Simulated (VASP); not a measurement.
Crystal: Na2SrO2.

```
CELL_PARAMETERS angstrom
-1.87786 3.28549 0.05139
-0.00772 0.09375 6.20716
5.73040 3.34139 0.04206
ATOMIC_POSITIONS crystal
Na 0.01552 0.62364 0.32701
Na 0.48939 0.63897 0.81205
Na 0.50073 0.36412 0.18169
Na 0.01760 0.40840 0.68553
Sr 0.97120 0.99039 0.02115
Sr 0.50066 0.01390 0.49234
O 0.96256 0.19644 0.33540
O 0.51297 0.22475 0.81277
O 0.52244 0.76456 0.17059
O 0.00694 0.77483 0.66146
```

| Item | Value |
| --- | --- |
| Program | VASP 6.6.1 |
| Task | relaxation of cell and atoms |
| Functional | PBE |
| Potentials or basis | VASP PAW PBE potentials, release 64 (Na_pv, Sr_sv, O) |
| Cutoff | 600 eV |
| k mesh | 4 × 2 × 2 |
| Occupations | gaussian, width 0.1 eV |
| Spin | no spin polarisation |

At the start: pressure 2.2 GPa; volume 15.58 Å³/atom.

**Question.** How do energy, volume and symmetry change on relaxing?

**Answer.** Over 15 steps the energy falls by 76.5 meV/atom and the volume is 15.63 Å³/atom (+0.3 %); space group P1 (No. 1, to 0.1 Å) before, P-3m1 (No. 164, to 0.1 Å).

The path:
```tsv
step	energy change (eV)	largest force (eV/Å)	pressure (GPa)	volume (Å³)
1	0.0000	1.7307	2.17	155.78
2	-0.4392	0.8508	-0.83	160.56
3	-0.5222	0.6245	-2.38	164.10
4	-0.6532	0.4297	-0.72	158.86
5	-0.6860	0.4498	0.71	155.06
6	-0.7274	0.2177	0.31	155.79
7	-0.7423	0.2423	-0.03	156.54
8	-0.7564	0.1271	-0.11	156.67
9	-0.7613	0.0778	-0.17	156.80
10	-0.7633	0.0433	0.18	156.08
11	-0.7634	0.0397	0.14	156.00
12	-0.7634	0.0327	0.20	155.84
13	-0.7643	0.0310	-0.03	156.36
14	-0.7643	0.0304	-0.03	156.34
15	-0.7646	0.0169	0.01	156.32
```

Final structure:
```cif
data_structure
_symmetry_space_group_name_H-M 'P 1'
_symmetry_Int_Tables_number 1
_cell_length_a 3.7938
_cell_length_b 6.2709
_cell_length_c 6.5705
_cell_angle_alpha 90.002
_cell_angle_beta 89.990
_cell_angle_gamma 90.015
_cell_volume 156.32
loop_
_atom_site_label
_atom_site_type_symbol
_atom_site_fract_x
_atom_site_fract_y
_atom_site_fract_z
_atom_site_occupancy
Na1 Na 0.99934 0.62888 0.33425 1
Na2 Na 0.50042 0.63027 0.83225 1
Na3 Na 0.49969 0.37076 0.16604 1
Na4 Na 0.00051 0.36956 0.66750 1
Sr1 Sr 0.00011 0.99946 0.00028 1
Sr2 Sr 0.50014 0.00051 0.49950 1
O1 O 0.99969 0.23284 0.33358 1
O2 O 0.50015 0.23181 0.83348 1
O3 O 0.49952 0.76780 0.16660 1
O4 O 0.00042 0.76812 0.66652 1
```

Caveat: the k points lie up to 0.50 Å⁻¹ apart in the final cell.

Time and hardware: the PBE cell relaxation behind this (10 atoms in its input) took 15 min of wall time on one MPI rank of Intel Xeon Platinum 8375C (Ice Lake). Launch command: `mpirun -np 1 vasp_std > vasp.out`. The host was shared, so the time is rough.
